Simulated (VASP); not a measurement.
# Pb (Fm-3m) in VASP: notebook

Runs on Pb. Level: PBEsol. Tasks: single point.

Everything below comes from runs of VASP 6.6.1. Logs are shortened: lines on timing, memory, paths and dates and some standing lists are left out, and cuts for length are marked.

## Step 1: The cell of the first run

The structure is cubic, space group Fm-3m (No. 225). The conventional cell has a = 4.935 Å, b = 4.935 Å, c = 4.935 Å, α = 90.00°, β = 90.00°, γ = 90.00°. Pb (site symmetry m-3m) has 12 Pb at 3.49 Å within 4.6 Å.

## Step 2: Single point, PBEsol

INCAR reads:

```
SYSTEM = Pb
PREC = Accurate ; ENCUT = 500
EDIFF = 1E-6 ; ISMEAR = 0
SIGMA = 0.1 ; LREAL = .FALSE.
LASPH = .TRUE. ; NELM = 120
ALGO = Normal ; ISIF = 2
LWAVE = .FALSE. ; LCHARG = .FALSE.
GGA = PS ; NBANDS = 13
GGA_COMPAT = .FALSE.
```

KPOINTS reads:

```
Automatic mesh
0
G
  14 14 14
  0 0 0
```

POSCAR reads:

```
Pb
1.0
    0.0000000000      2.4674041512      2.4674041512
    2.4674041512      0.0000000000      2.4674041512
    2.4674041512      2.4674041512      0.0000000000
Pb
1
Direct
    0.0000000000      0.0000000000      0.0000000000
```

Potentials or basis: VASP PAW PBE potentials, release 64 (Pb_d).

Started as:

```console
> cat potpaw_PBE.64/Pb_d/POTCAR > POTCAR
> mpirun -np 1 vasp_std > vasp.out
```

OUTCAR:

```text
SYSTEM = Pb
   PREC = Accurate
   ENCUT = 500
   EDIFF = 1E-6
   ISMEAR = 0
   LREAL = .FALSE.
   LASPH = .TRUE.
   NELM = 120
   ISIF = 2
   GGA = PS

 ion  position               nearest neighbor table
   1  0.000  0.000  0.000-

  LATTYP: Found a face centered cubic cell.
 ALAT       =     4.9348083024

  Lattice vectors:

 A1 = (   0.0000000000,   2.4674041512,   2.4674041512)
 A2 = (   2.4674041512,   0.0000000000,   2.4674041512)
 A3 = (   2.4674041512,   2.4674041512,   0.0000000000)

Analysis of symmetry for initial positions (statically):
=====================================================================
 Subroutine PRICEL returns:
 Original cell was already a primitive cell.

 Routine SETGRP: Setting up the symmetry group for a
 face centered cubic supercell.

 Subroutine GETGRP returns: Found 48 space group operations
 (whereof 48 operations were pure point group operations)
 out of a pool of 48 trial point group operations.

The static configuration has the point symmetry O_h .

Analysis of symmetry for dynamics (positions and initial velocities):
=====================================================================
 Subroutine PRICEL returns:
 Original cell was already a primitive cell.

 Routine SETGRP: Setting up the symmetry group for a
 face centered cubic supercell.

 Subroutine GETGRP returns: Found 48 space group operations
 (whereof 48 operations were pure point group operations)
 out of a pool of 48 trial point group operations.

The dynamic configuration has the point symmetry O_h .

 Subroutine INISYM returns: Found 48 space group operations
 (whereof 48 operations are pure point group operations),
 and found     1 'primitive' translations

----------------------------------------------------------------------------------------

                                     Primitive cell

  volume of cell :      30.0435

  direct lattice vectors                    reciprocal lattice vectors
     0.000000000  2.467404151  2.467404151    -0.202642117  0.202642117  0.202642117
     2.467404151  0.000000000  2.467404151     0.202642117 -0.202642117  0.202642117
     2.467404151  2.467404151  0.000000000     0.202642117  0.202642117 -0.202642117

  length of vectors
     3.489436414  3.489436414  3.489436414     0.350986442  0.350986442  0.350986442

  position of ions in fractional coordinates (direct lattice)
     0.000000000  0.000000000  0.000000000

  ion indices of the primitive-cell ions
   primitive index   ion index
                 1           1

----------------------------------------------------------------------------------------

 KPOINTS: Automatic mesh

Automatic generation of k-mesh.
 Grid dimensions read from file:
 generate k-points for:   14   14   14

 Generating k-lattice:

  Cartesian coordinates                     Fractional coordinates (reciprocal lattice)
    -0.014474437  0.014474437  0.014474437     0.071428571  0.000000000  0.000000000
     0.014474437 -0.014474437  0.014474437     0.000000000  0.071428571  0.000000000
     0.014474437  0.014474437 -0.014474437     0.000000000  0.000000000  0.071428571

  Length of vectors
     0.025070460  0.025070460  0.025070460

  Shift w.r.t. Gamma in fractional coordinates (k-lattice)
     0.000000000  0.000000000  0.000000000

 Subroutine IBZKPT returns following result:
 ===========================================

 Found    104 irreducible k-points:

 Following reciprocal coordinates:
            Coordinates               Weight
  0.000000  0.000000  0.000000      1.000000
  0.071429  0.000000  0.000000      8.000000
  0.142857  0.000000  0.000000      8.000000
  0.214286  0.000000  0.000000      8.000000
  0.285714  0.000000  0.000000      8.000000
  0.357143  0.000000  0.000000      8.000000
[... 16 lines left out ...]
  0.214286  0.142857  0.000000     24.000000
  0.285714  0.142857  0.000000     24.000000
 [... further k-points ...]
   k-points           NKPTS =    104   k-points in BZ     NKDIM =    104   number of bands    NBANDS=     13
   number of dos      NEDOS =    301   number of ions     NIONS =      1
   total plane-waves  NPLWV =  21952
   dimension x,y,z NGX =    28 NGY =   28 NGZ =   28
   dimension x,y,z NGXF=    56 NGYF=   56 NGZF=   56
   ions per type =               1
   NGX,Y,Z   is equivalent  to a cutoff of  13.34, 13.34, 13.34 a.u.
   NGXF,Y,Z  is equivalent  to a cutoff of  26.68, 26.68, 26.68 a.u.
 SYSTEM =  Pb
   PREC   = accura    normal or accurate (medium, high low for compatibility)
   ISTART =      0    job   : 0-new  1-cont  2-samecut
   ICHARG =      2    charge: 1-file 2-atom 10-const
   ISPIN  =      1    spin polarized calculation?
   LNONCOLLINEAR =      F non collinear calculations
   LSORBIT =      F    spin-orbit coupling
   LASPH  =      T    aspherical Exc in radial PAW
   ENCUT  =  500.0 eV  36.75 Ry    6.06 a.u.   6.36  6.36  6.36*2*pi/ulx,y,z
   NELM   =    120;   NELMIN=  2; NELMDL= -5     # of ELM steps
   EDIFF  = 0.1E-05   stopping-criterion for ELM
   LREAL  =      F    real-space projection
   EDIFFG = 0.1E-04   stopping-criterion for IOM
   NSW    =      0    number of steps for IOM
   IBRION =     -1    ionic relax: 0-MD 1-quasi-New 2-CG
   NFREE  =      0    steps in history (QN), initial steepest desc. (CG)
   ISIF   =      2    stress and relaxation
   ISYM   =      2    0-nonsym 1-usesym 2-fastsym
   POTIM  = 0.5000    time-step for ionic-motion
   TEBEG  =    0.0;   TEEND  =   0.0 temperature during run
   PSTRESS=    0.0 pullay stress
   NELECT =      14.0000    total number of electrons
   NUPDOWN=      -1.0000    fix difference up-down
   EMIN   =  10.00;   EMAX   =-10.00  energy-range for DOS
   EFERMI =   0.00;   METHOD = LEGACY
   ISMEAR =     0;   SIGMA  =   0.10  broadening in eV -4-tet -1-fermi 0-gaus
   EFERMI_NEDOS =   21; number of points for ismear=-14 and -15
   IALGO  =     38    algorithm
   IMIX   =      4    mixing-type and parameters
     AMIX     =   0.40;   BMIX     =  1.00
     AMIX_MAG =   1.60;   BMIX_MAG =  1.00
  volume/ion in A,a.u.               =      30.04       202.74
  Fermi-wavevector in a.u.,A,eV,Ry     =   1.269211  2.398461 21.917584  1.610897
  Thomas-Fermi vector in A             =   2.402265
   LORBIT       =      0    0 simple, 1 ext, 2 COOP (PROOUT), +10 PAW based schemes
   GGA     = PS    functional components
   LHFCALC =     F    Hartree Fock is set to
   AEXX    =    0.0000 exact exchange contribution
   IVDW    =     0    specifies the selected vdW correction
   LEPSILON=     F    determine dielectric tensor
   LRPA    =     F    only Hartree local field effects (RPA)
 non-spin polarized calculation
 Gauss-broadening in eV      SIGMA  =   0.10
  energy-cutoff  :      500.00
  volume of cell :       30.04
 maximum number of plane-waves:       778
 NGX is ok and might be reduce to    28

 number of electron      13.9999999 magnetization

 Free energy of the ion-electron system (eV)
  ---------------------------------------------------
  ext. energy  EPLUGINS =         0.00000000
  ---------------------------------------------------
  free energy    TOTEN  =        -4.00366369 eV

  energy without entropy =       -4.00158068  energy(sigma->0) =       -4.00262219

 E-fermi :   7.2377     XC(G=0): -10.3856

 val. band max:        7.2352069716   @ k =  -0.2857   0.2857   0.0714
 cond. band min:       7.2524944848   @ k =   0.3571   0.2143   0.0000
 fundamental gap:      0.0172875133
 Fermi energy:         7.2377199944

 k-point     1 :       0.0000    0.0000    0.0000
  band No.  band energies     occupation
      1      -9.7889      2.00000
      2      -9.7889      2.00000
      3      -9.7889      2.00000
      4      -9.6428      2.00000
      5      -9.6428      2.00000
      6      -4.6270      2.00000
      7      14.6893      0.00000
      8      14.6893      0.00000
      9      14.6893      0.00000
     10      16.9736      0.00000
     11      18.6384      0.00000
     12      19.7518      0.00000
     13      19.7518      0.00000

 k-point     2 :       0.0714    0.0000    0.0000
  band No.  band energies     occupation
      1      -9.7892      2.00000
      2      -9.7812      2.00000
      3      -9.7812      2.00000
      4      -9.6434      2.00000
      5      -9.6434      2.00000
      6      -4.5277      2.00000
      7      13.4818      0.00000
      8      14.5640      0.00000
      9      14.5640      0.00000
     10      16.7515      0.00000
     11      19.1616      0.00000
     12      19.9745      0.00000
     13      19.9745      0.00000

 k-point     3 :       0.1429    0.0000    0.0000
  band No.  band energies     occupation
      1      -9.7907      2.00000
      2      -9.7637      2.00000
      3      -9.7637      2.00000
      4      -9.6408      2.00000
      5      -9.6408      2.00000
      6      -4.2295      2.00000
      7      11.2917      0.00000
      8      14.2457      0.00000
      9      14.2457      0.00000
     10      16.4798      0.00000
     11      19.9323      0.00000
     12      20.4174      0.00000
     13      20.4893      0.00000
[... 305 lines left out ...]
 k-point    23 :       0.2143    0.1429    0.0000
  band No.  band energies     occupation
      1      -9.8312      2.00000
      2      -9.7153      2.00000
      3      -9.7078      2.00000
      4      -9.6836      2.00000
      5      -9.6026      2.00000
      6      -3.7340      2.00000
      7      10.5182      0.00000
      8      12.3866      0.00000
      9      12.7120      0.00000
     10      15.8495      0.00000
     11      16.8525      0.00000
     12      21.4773      0.00000
     13      22.3280      0.00000

 k-point    24 :       0.2857    0.1429    0.0000
  band No.  band energies     occupation
      1      -9.8321      2.00000
      2      -9.7290      2.00000
      3      -9.6996      2.00000
      4      -9.6565      2.00000
      5      -9.5712      2.00000
      6      -3.1776      2.00000
      7       8.4615      0.00000
      8      11.9650      0.00000
      9      12.2251      0.00000
     10      15.6529      0.00000
     11      17.2736      0.00000
     12      21.0516      0.00000
     13      21.6522      0.00000

 [... further k-points ...]
[... 5 lines left out ...]
  --------------------------------------------------------------------------------------
  -------------------------------------------------------------------------------------
  Total       -0.0151862     -0.0151862     -0.0151862     -0.0000000      0.0000000      0.0000000
  in kB       -0.8098581     -0.8098581     -0.8098581     -0.0000000      0.0000000      0.0000000
  external PRESSURE =      -0.8098581 kB  Pullay stress =       0.0000000 kB

 VOLUME and BASIS-vectors are now :
 -----------------------------------------------------------------------------
  energy-cutoff  :      500.00
  volume of cell :       30.04
      direct lattice vectors                 reciprocal lattice vectors
     0.000000000  2.467404151  2.467404151    -0.202642117  0.202642117  0.202642117
     2.467404151  0.000000000  2.467404151     0.202642117 -0.202642117  0.202642117
     2.467404151  2.467404151  0.000000000     0.202642117  0.202642117 -0.202642117

 POSITION                                       TOTAL-FORCE (eV/Angst)
 -----------------------------------------------------------------------------------
      0.00000      0.00000      0.00000         0.000000      0.000000      0.000000
 -----------------------------------------------------------------------------------
    total drift:                               -0.000000     -0.000000     -0.000000

  FREE ENERGIE OF THE ION-ELECTRON SYSTEM (eV)
  ---------------------------------------------------
  free  energy   TOTEN  =        -4.0036636947 eV

  energy  without entropy=       -4.0015806760  energy(sigma->0) =       -4.00262219
```

It took 29 s on 1 thread of Intel Xeon 8481C, shared host; peak memory 0.18 GiB.

What came out:

| Item | Value |
| --- | --- |
| Free energy | -4.0037 eV |
| Pressure | -0.1 GPa |
| Band gap on the k mesh | zero (bands 7 and 8 overlap by 9.07 eV) |

Levels at points of the mesh, in eV from the Fermi level:
```
           k point  band 3  band 4  band 5  band 6  band 7  band 8  band 9  band 10  band 11  band 12
(0.00, 0.00, 0.00)  -17.03  -16.88  -16.88  -11.86    7.45    7.45    7.45     9.74    11.40    12.51
(0.50, 0.00, 0.00)  -17.02  -16.74  -16.74   -8.18   -4.30    5.59    5.59     9.20     9.51    11.22
(0.50, 0.50, 0.00)  -16.75  -16.71  -16.71   -6.74   -3.36    2.02    2.02     5.36     6.64    18.29
```

Caveat: the PAW data sets were made with another functional, which shifts forces and pressure a little; spin-orbit coupling is left out, which moves the levels of the heavy elements.

## Step 3: Single point, PBEsol (29.14 Å³/atom)

This run uses another cell than the first one, of 29.14 Å³/atom.

INCAR reads:

```
SYSTEM = Pb
  PREC = Accurate
  ENCUT = 500
  EDIFF = 1E-6
  ISMEAR = 0
  SIGMA = 0.1
  LREAL = .False.
  LASPH = .True.
  NELM = 120
  ALGO = Normal
  ISIF = 2
  LWAVE = .False.
  LCHARG = .False.
  GGA = PS
  NBANDS = 13
  GGA_COMPAT = .False.
```

KPOINTS reads:

```
regular mesh
0
Gamma
  14 14 14
  0 0 0
```

POSCAR reads:

```
Pb
1.0
    0.0000000000      2.4424791728      2.4424791728
    2.4424791728      0.0000000000      2.4424791728
    2.4424791728      2.4424791728      0.0000000000
Pb
1
Direct
    0.0000000000      0.0000000000      0.0000000000
```

Potentials or basis: VASP PAW PBE potentials, release 64 (Pb_d).

Started as:

```console
> cat potpaw_PBE.64/Pb_d/POTCAR > POTCAR
> mpirun -np 1 vasp_std > vasp.out
```

Wall time 54 s (1 thread of Intel Xeon (Emerald Rapids), shared host); peak memory 0.18 GiB.

It converged, with:

| Property | Result |
| --- | --- |
| Free energy | -3.9993 eV |
| Pressure | 1.5 GPa |
| Band gap on the k mesh | zero (bands 7 and 8 overlap by 9.38 eV) |

Levels at points of the mesh, in eV from the Fermi level:
| k point | band 4 | band 5 | band 6 | band 7 | band 8 | band 9 | band 10 | band 11 |
| --- | --- | --- | --- | --- | --- | --- | --- | --- |
| (0.00, 0.00, 0.00) | -16.91 | -16.91 | -12.09 | 7.68 | 7.68 | 7.68 | 9.74 | 11.78 |
| (0.50, 0.00, 0.00) | -16.75 | -16.75 | -8.22 | -4.47 | 5.75 | 5.75 | 9.20 | 9.78 |
| (0.50, 0.50, 0.00) | -16.72 | -16.72 | -6.71 | -3.49 | 2.03 | 2.03 | 5.44 | 6.73 |

Caveat: the PAW data sets were made with another functional, which shifts forces and pressure a little; spin-orbit coupling is left out, which moves the levels of the heavy elements.

[end of part 1 of 2]

The gap in the log of VASP goes by the Fermi energy; the results here count the filled bands.